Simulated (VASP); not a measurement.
# LiH (P6_3/mmc) in VASP: G0W0 quasiparticle levels with PBE

Aim: the G0W0 quasiparticle levels of LiH with PBE.

Everything below comes from runs of VASP 6.6.1. Logs are shortened: lines on timing, memory, paths and dates and some standing lists are left out, and cuts for length are marked.

## 1. The cell of the first run

The structure is hexagonal, space group P6_3/mmc (No. 194). Conventional cell: a = 3.256 Å, b = 3.256 Å, c = 4.068 Å, α = 90.00°, β = 90.00°, γ = 120.00°. Within 2.5 Å of Li (site symmetry -6m2) lie 5 H at 1.88 to 2.03 Å. H (site symmetry -6m2) has 5 Li at 1.88 to 2.03 Å within 2.5 Å.

## 2. G0W0 quasiparticle levels, PBE

File POSCAR:

```
LiH
1.0
    3.2558279722      0.0000000000      0.0000000000
   -1.6279139861      2.8196297343      0.0000000000
    0.0000000000      0.0000000000      4.0684430029
Li H
2 2
Direct
    0.3333333333      0.6666666667     -0.0625093485
    0.6666666667      0.3333333333      0.4374906515
    0.3333333333      0.6666666667      0.4375093485
    0.6666666667      0.3333333333      0.9375093485
```

File INCAR.step1:

```
SYSTEM = LiH
ALGO = Normal
EDIFF = 1E-8
ENCUT = 500
GGA = PE
ISMEAR = 0
LASPH = .TRUE.
LCHARG = .FALSE.
LREAL = .FALSE.
LWAVE = .TRUE.
NELM = 100
PREC = Accurate
SIGMA = 0.01
```

File INCAR.step2:

```
SYSTEM = LiH
ALGO = Exact
EDIFF = 1E-8
ENCUT = 500
GGA = PE
ISMEAR = 0
ISTART = 1
LASPH = .TRUE.
LCHARG = .FALSE.
LOPTICS = .TRUE.
LREAL = .FALSE.
LWAVE = .TRUE.
NBANDS = 62
NELM = 1
PREC = Accurate
SIGMA = 0.01
```

File INCAR.step3:

```
SYSTEM = LiH
ALGO = EVGW0
EDIFF = 1E-8
ENCUT = 500
ENCUTGW = 80.0
GGA = PE
ISMEAR = 0
ISTART = 1
LASPH = .TRUE.
LCHARG = .FALSE.
LREAL = .FALSE.
LWAVE = .FALSE.
NBANDS = 62
NBANDSGW = 10
NELMGW = 1
NOMEGA = 96
OMEGAMAX = 20
PREC = Accurate
PRECFOCK = Fast
SIGMA = 0.01
```

File KPOINTS:

```
k-points
0
G
  6 6 6
  0 0 0
```

Potentials or basis: VASP PAW PBE potentials, release 64 (Li_GW, H_GW).

The run is started by

```sh
$ cat potpaw_PBE.64/Li_GW/POTCAR potpaw_PBE.64/H_GW/POTCAR > POTCAR
$ cp INCAR.step1 INCAR
$ mpirun -np 1 vasp_std > vasp.out
$ cp INCAR.step2 INCAR
$ mpirun -np 1 vasp_std > vasp.out
$ cp INCAR.step3 INCAR
$ mpirun -np 1 vasp_std > vasp.out
```

OUTCAR:

```text
SYSTEM = LiH
   EDIFF = 1E-8
   ENCUT = 500
   ENCUTGW = 80.0
   GGA = PE
   ISMEAR = 0
   ISTART = 1
   LASPH = .TRUE.
   LREAL = .FALSE.
   NELMGW = 1
   PREC = Accurate
   PRECFOCK = Fast

 ion  position               nearest neighbor table
   1  0.333  0.667  0.937-   4 1.88   4 1.88   4 1.88   3 2.03   3 2.03   2 2.77   2 2.77   2 2.77
                             2 2.77   2 2.77   2 2.77
   2  0.667  0.333  0.437-   3 1.88   3 1.88   3 1.88   4 2.03   4 2.03   1 2.77   1 2.77   1 2.77
                             1 2.77   1 2.77   1 2.77
   3  0.333  0.667  0.438-   2 1.88   2 1.88   2 1.88   1 2.03   1 2.03
   4  0.667  0.333  0.938-   1 1.88   1 1.88   1 1.88   2 2.03   2 2.03

  LATTYP: Found a hexagonal cell.
 ALAT       =     3.2558279722
 C/A-ratio  =     1.2495878276

  Lattice vectors:

 A1 = (   3.2558279722,   0.0000000000,   0.0000000000)
 A2 = (  -1.6279139861,   2.8196297343,   0.0000000000)
 A3 = (   0.0000000000,   0.0000000000,   4.0684430029)

Analysis of symmetry for initial positions (statically):
=====================================================================
 Subroutine PRICEL returns:
 Original cell was already a primitive cell.

 Routine SETGRP: Setting up the symmetry group for a
 hexagonal supercell.

 Subroutine GETGRP returns: Found 12 space group operations
 (whereof  6 operations were pure point group operations)
 out of a pool of 24 trial point group operations.

The static configuration has the point symmetry C_3v.
 The point group associated with its full space group is C_6v.

Analysis of symmetry for dynamics (positions and initial velocities):
=====================================================================
 Subroutine PRICEL returns:
 Original cell was already a primitive cell.

 Routine SETGRP: Setting up the symmetry group for a
 hexagonal supercell.

 Subroutine GETGRP returns: Found 12 space group operations
 (whereof  6 operations were pure point group operations)
 out of a pool of 24 trial point group operations.

The dynamic configuration has the point symmetry C_3v.
 The point group associated with its full space group is C_6v.

 Subroutine INISYM returns: Found 12 space group operations
 (whereof  6 operations are pure point group operations),
 and found     1 'primitive' translations

----------------------------------------------------------------------------------------

                                     Primitive cell

  volume of cell :      37.3492

  direct lattice vectors                    reciprocal lattice vectors
     3.255827972  0.000000000  0.000000000     0.307141535  0.177328248  0.000000000
    -1.627913986  2.819629734  0.000000000     0.000000000  0.354656495  0.000000000
     0.000000000  0.000000000  4.068443003     0.000000000  0.000000000  0.245794275

  length of vectors
     3.255827972  3.255827972  4.068443003     0.354656495  0.354656495  0.245794275

  position of ions in fractional coordinates (direct lattice)
     0.333333333  0.666666667  0.937490651
     0.666666667  0.333333333  0.437490651
     0.333333333  0.666666667  0.437509349
     0.666666667  0.333333333  0.937509349

  ion indices of the primitive-cell ions
   primitive index   ion index
                 1           1
                 2           2
                 3           3
                 4           4

----------------------------------------------------------------------------------------

 KPOINTS: k-points

Automatic generation of k-mesh.
 Grid dimensions read from file:
 generate k-points for:    6    6    6

 Generating k-lattice:

  Cartesian coordinates                     Fractional coordinates (reciprocal lattice)
     0.051190256  0.029554708  0.000000000     0.166666667  0.000000000  0.000000000
     0.000000000  0.059109416  0.000000000     0.000000000  0.166666667  0.000000000
     0.000000000  0.000000000  0.040965713     0.000000000  0.000000000  0.166666667

  Length of vectors
     0.059109416  0.059109416  0.040965713

  Shift w.r.t. Gamma in fractional coordinates (k-lattice)
     0.000000000  0.000000000  0.000000000

 Subroutine IBZKPT returns following result:
 ===========================================

 Found     28 irreducible k-points:

 Following reciprocal coordinates:
            Coordinates               Weight
  0.000000  0.000000  0.000000      1.000000
  0.166667  0.000000  0.000000      6.000000
  0.333333  0.000000  0.000000      6.000000
  0.500000  0.000000  0.000000      3.000000
  0.166667  0.166667  0.000000      6.000000
  0.333333  0.166667  0.000000     12.000000
[... 16 lines left out ...]
  0.166667  0.000000  0.500000      6.000000
  0.333333  0.000000  0.500000      6.000000
 [... further k-points ...]
   k-points           NKPTS =     28   k-points in BZ     NKDIM =    216   number of bands    NBANDS=     62
   number of dos      NEDOS =    301   number of ions     NIONS =      4
   total plane-waves  NPLWV =  17280
   dimension x,y,z NGX =    24 NGY =   24 NGZ =   30
   dimension x,y,z NGXF=    48 NGYF=   48 NGZF=   60
   ions per type =               2   2
   NGX,Y,Z   is equivalent  to a cutoff of  12.25, 12.25, 12.26 a.u.
   NGXF,Y,Z  is equivalent  to a cutoff of  24.51, 24.51, 24.52 a.u.
 SYSTEM =  LiH
   PREC   = accura    normal or accurate (medium, high low for compatibility)
   ISTART =      1    job   : 0-new  1-cont  2-samecut
   ICHARG =      0    charge: 1-file 2-atom 10-const
   ISPIN  =      1    spin polarized calculation?
   LNONCOLLINEAR =      F non collinear calculations
   LSORBIT =      F    spin-orbit coupling
   LASPH  =      T    aspherical Exc in radial PAW
   ENCUT  =  500.0 eV  36.75 Ry    6.06 a.u.   5.94  5.94  7.42*2*pi/ulx,y,z
   NELM   =     60;   NELMIN=  2; NELMDL=  0     # of ELM steps
   EDIFF  = 0.1E-07   stopping-criterion for ELM
   LREAL  =      F    real-space projection
   EDIFFG = 0.1E-06   stopping-criterion for IOM
   NSW    =      0    number of steps for IOM
   IBRION =     -1    ionic relax: 0-MD 1-quasi-New 2-CG
   NFREE  =      0    steps in history (QN), initial steepest desc. (CG)
   ISIF   =      0    stress and relaxation
   ISYM   =      3    0-nonsym 1-usesym 2-fastsym
   POTIM  = 0.5000    time-step for ionic-motion
   TEBEG  =    0.0;   TEEND  =   0.0 temperature during run
   PSTRESS=    0.0 pullay stress
   NELECT =       4.0000    total number of electrons
   NUPDOWN=      -1.0000    fix difference up-down
   EMIN   =  10.00;   EMAX   =-10.00  energy-range for DOS
   EFERMI =   0.00;   METHOD = LEGACY
   ISMEAR =     0;   SIGMA  =   0.01  broadening in eV -4-tet -1-fermi 0-gaus
   EFERMI_NEDOS =   21; number of points for ismear=-14 and -15
   IALGO  =     38    algorithm
   IMIX   =      4    mixing-type and parameters
     AMIX     =   0.40;   BMIX     =  1.00
     AMIX_MAG =   1.60;   BMIX_MAG =  1.00
  volume/ion in A,a.u.               =       9.34        63.01
  Fermi-wavevector in a.u.,A,eV,Ry     =   0.777441  1.469151  8.223564  0.604415
  Thomas-Fermi vector in A             =   1.880129
   LORBIT       =      0    0 simple, 1 ext, 2 COOP (PROOUT), +10 PAW based schemes
   GGA     = PE    functional components
   LHFCALC =     T    Hartree Fock is set to
   PRECFOCK=fast      Normal, Fast or Accurate (Low or Medium for compatibility)
   ENCUT4O =  -1.0   cutoff for four orbital integrals eV
   NKREDX  =     1    reduce k-point grid by
   NKREDY  =     1    reduce k-point grid by
   NKREDZ  =     1    reduce k-point grid by
   AEXX    =    1.0000 exact exchange contribution
   HFSCREEN=    0.0000 screening length (either q_TF or 0.3 A-1)
   HFSCREENC=   0.0000 screening length for correlation (either q_TF or 0.3 A-1)
   ENCUTFOCK=  -1.0 apply spherical cutoff to Coloumb kernel
   IVDW    =     0    specifies the selected vdW correction
   LEPSILON=     F    determine dielectric tensor
   LRPA    =     F    only Hartree local field effects (RPA)
   LRPAFORCE           =     F    calculate RPA forces
   ENCUTGW             =  80.0    cutoff for response function in eV
   ENCUTGWSOFT         =  64.0    soft cutoff for Coulomb kernel in GW response function in eV
   ENCUTLF             =  -1.0    cutoff for local field effects
   NELMGW              =     1    number of iterations in solving QP/BSE equation
   NELMHF              =     1    number of iterations in the inner HF iteration
   NKREDLFX            =     1    NKREDLFY  =   1   NKREDLFZ  =   1
 non-spin polarized calculation
 Gauss-broadening in eV      SIGMA  =   0.01
  energy-cutoff  :      500.00
  volume of cell :       37.35
 maximum number of plane-waves:       960
 NGX is ok and might be reduce to    24
   NGX = 11   NGY = 11   NGZ = 15
 maximum number of plane-waves:        78
 NGX is ok and might be reduce to    10

 QP shifts <psi_nk| G(iteration)W_0 |psi_nk>: iteration 1
 for sc-GW calculations column KS-energies equals QP-energies in previous step
 and V_xc(KS)=  KS-energies - (<T + V_ion + V_H > + <T+V_H+V_ion>^1  + <V_x>^1)

 k-point   1 :       0.0000    0.0000    0.0000
  band No.  KS-energies  QP-energies   sigma(KS)   V_xc(KS)     V^pw_x(r,r')   Z            occupation Imag(sigma)

      1      -7.7883      -9.2953     -11.3332      -9.0788     -14.7051       0.6684       2.0000       0.1981
      2      -2.5359      -3.7830     -12.8685     -11.2423     -14.4334       0.7669       2.0000       0.0463
      3       0.5342       1.2960      -6.1742      -7.1233      -3.2064       0.8026       0.0000      -0.0536
      4       8.1472       9.2448      -6.2160      -7.6606      -2.0242       0.7598       0.0000      -0.2064
      5       8.1472       9.2448      -6.2160      -7.6606      -2.0242       0.7598       0.0000      -0.2064
      6       8.8635       9.5941      -8.0270      -8.9907      -3.4073       0.7581       0.0000      -0.5952
      7      10.8479      11.4471      -5.8728      -6.6775      -1.0888       0.7447       0.0000      -0.5766
      8      10.8479      11.4471      -5.8728      -6.6775      -1.0888       0.7447       0.0000      -0.5766
      9      12.5520      13.1565      -6.6638      -7.4787      -1.7470       0.7419       0.0000      -0.7027
     10      15.2367      16.5700      -6.0975      -7.8501      -1.3205       0.7607       0.0000      -0.6283

 k-point   2 :       0.1667    0.0000    0.0000
  band No.  KS-energies  QP-energies   sigma(KS)   V_xc(KS)     V^pw_x(r,r')   Z            occupation Imag(sigma)

      1      -7.4582      -8.9685     -11.3748      -9.1550     -14.5849       0.6804       2.0000       0.1733
      2      -2.7213      -3.9652     -12.8145     -11.1859     -14.4295       0.7638       2.0000       0.0480
      3       1.0333       1.8260      -6.1468      -7.1383      -3.0550       0.7995       0.0000      -0.0571
      4       5.3819       6.1283      -6.6284      -7.6214      -2.6775       0.7517       0.0000      -0.1655
      5       6.6711       7.6682      -6.1038      -7.4106      -2.0599       0.7630       0.0000      -0.1718
      6       8.5207       9.3461      -7.0734      -8.1745      -2.7001       0.7496       0.0000      -0.3645
      7      11.9397      12.7666      -6.3679      -7.4744      -1.5960       0.7474       0.0000      -0.5794
      8      12.6079      13.4238      -6.3987      -7.5011      -1.4532       0.7401       0.0000      -0.6203
      9      12.6904      13.6655      -6.2917      -7.5609      -1.4900       0.7682       0.0000      -0.6403
     10      12.6944      13.6198      -5.7290      -6.9665      -0.8944       0.7478       0.0000      -0.5478
[... 295 lines left out ...]
 k-point  24 :       0.3333    0.0000    0.5000
  band No.  KS-energies  QP-energies   sigma(KS)   V_xc(KS)     V^pw_x(r,r')   Z            occupation Imag(sigma)

      1      -5.3847      -6.8012     -11.7738      -9.8243     -14.1439       0.7266       2.0000       0.0860
      2      -5.3847      -6.8012     -11.7738      -9.8243     -14.1439       0.7266       2.0000       0.0860
      3       2.9678       3.6735      -6.4483      -7.3562      -2.9736       0.7773       0.0000      -0.0800
      4       2.9678       3.6735      -6.4483      -7.3562      -2.9736       0.7773       0.0000      -0.0800
      5       7.4337       8.3941      -6.1028      -7.3646      -1.9099       0.7612       0.0000      -0.2183
      6       7.4337       8.3941      -6.1028      -7.3646      -1.9099       0.7612       0.0000      -0.2183
      7       8.7979       9.5731      -7.1355      -8.1841      -2.6033       0.7393       0.0000      -0.3941
      8       8.7979       9.5731      -7.1355      -8.1841      -2.6033       0.7393       0.0000      -0.3941
      9      12.9384      13.7957      -6.3246      -7.4768      -1.3471       0.7442       0.0000      -0.6830
     10      12.9384      13.7957      -6.3246      -7.4768      -1.3471       0.7442       0.0000      -0.6830

 [... further k-points ...]
```

It took 3.6 min on 1 thread of AMD EPYC 9R45 (Zen 5), shared host; peak memory 0.65 GiB.

What came out:

```
Quasiparticle gap                                   : 3.67 eV
Least direct quasiparticle gap                      : 5.08 eV
Band gap of the starting levels on the mesh         : 1.83 eV
Least direct gap of the starting levels on the mesh : 3.07 eV
```

Caveat: the k points lie up to 0.37 Å⁻¹ apart; bands, screening cutoff and mesh are small and nothing is extrapolated, so the quasiparticle values aren't converged; the structure was generated, so it needn't be the stable form of LiH.
